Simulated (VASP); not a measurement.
Wanted: the native input for a VASP 6.6.1 run.

```yaml
Task: single point
Functional: PBEsol
Dispersion: D3(BJ)
Potentials_or_basis: VASP PAW PBE potentials, release 64 (Na_pv, H, F)
Cutoff: 520 eV
k_mesh: 9 × 9 × 9
Occupations: gaussian, width 0.05 eV
Spin: no spin polarisation
Dipole_correction: no
Further_INCAR_settings: ALGO = Normal; EDIFF = 1e-07; NBANDS = 19
```

The structure of NaHF2 lies in POSCAR:

```
NaHF2
1.0
    1.8338500000      1.0587737912      4.2401666667
   -1.8338500000      1.0587737912      4.2401666667
    0.0000000000     -2.1175475823      4.2401666667
Na H F
1 1 2
Direct
    0.0000000000      0.0000000000      0.0000000000
    0.5000000000      0.5000000000      0.5000000000
    0.4168825606      0.4168825606      0.4168825606
    0.5831174394      0.5831174394      0.5831174394
```

These files were run (other wordings do the same):

INCAR

```
PREC = Accurate
ENCUT = 520
EDIFF = 1E-7
ISMEAR = 0
SIGMA = 0.05
LREAL = F
LASPH = T
NELM = 100
ALGO = Normal
ISIF = 2
LWAVE = F
LCHARG = F
GGA = PS
IVDW = 12
NBANDS = 19
```

KPOINTS

```
Automatic mesh
0
Gamma
  9 9 9
```

Potentials or basis: VASP PAW PBE potentials, release 64 (Na_pv, H, F).

The run is started by

```sh
$ cat potpaw_PBE.64/Na_pv/POTCAR potpaw_PBE.64/H/POTCAR potpaw_PBE.64/F/POTCAR > POTCAR
$ mpirun -np 1 vasp_std > vasp.out
```

It gave:

The pressure is 5.1 GPa and the largest force is 3.191 eV/Å. The band gap on the k mesh is 6.59 eV (least direct gap 6.60 eV). The dispersion energy per atom is -0.067 eV.

Caveat: the stress differs along the axes, from -3 to 22 GPa; the PAW data sets were made with another functional, which shifts forces and pressure a little.

It took 3.2 min on 1 thread of Oxide Virtual Turin-like Processor (shared host), peak memory 0.21 GiB.
